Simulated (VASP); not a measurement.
The system is La2O3.

```
La O
1.0
     3.93078    0.00000    0.00000
    -1.96539    3.40415    0.00000
     0.00000    0.00000    6.11195
La O
2 3
Direct
  0.66667 0.33333 0.75376
  0.33333 0.66667 0.24624
  0.66667 0.33333 0.35411
  0.33333 0.66667 0.64589
  0.00000 0.00000 0.00000
```

Base run:

```yaml
Program: VASP 6.6.1
Functional: revPBE
Potentials_or_basis: VASP PAW PBE potentials, release 64 (La, O)
Cutoff: 600 eV
k_mesh: 6 × 6 × 4
Occupations: gaussian, width 0.01 eV
Spin: no spin polarisation
```

Its results: band gap on the k mesh 3.91 eV (least direct gap 4.07 eV); pressure 3.7 GPa; largest force 0.027 eV/Å.

**Question.** The run is repeated on the same cell with these changes: functional from revPBE to LDA; potentials or basis from VASP PAW PBE potentials, release 64 (La, O) to VASP PAW LDA potentials, release 64 (La, O). What comes out?

**Answer.** Band gap on the k mesh 3.72 eV (least direct gap 3.82 eV); pressure -6.5 GPa; largest force 0.161 eV/Å.

Caveats: spin-orbit coupling is left out, which moves the levels of the heavy elements; the cell stands under pressure (at least some runs); the PAW data sets were made with another functional, which shifts forces and pressure a little (at least some runs); the cell stands under tension (at least some runs).

A k mesh can miss the band edges.

Wall time of the runs with 5 atoms in the input: revPBE single point, 90 s on one MPI rank of Intel Xeon (Emerald Rapids); LDA single point, 1.7 min on one MPI rank of Intel Xeon 8481C. Launch command: `mpirun -np 1 vasp_std > vasp.out`. The times give a sense of scale, and aren't a controlled comparison. The hosts were shared with other jobs, which can slow a run.
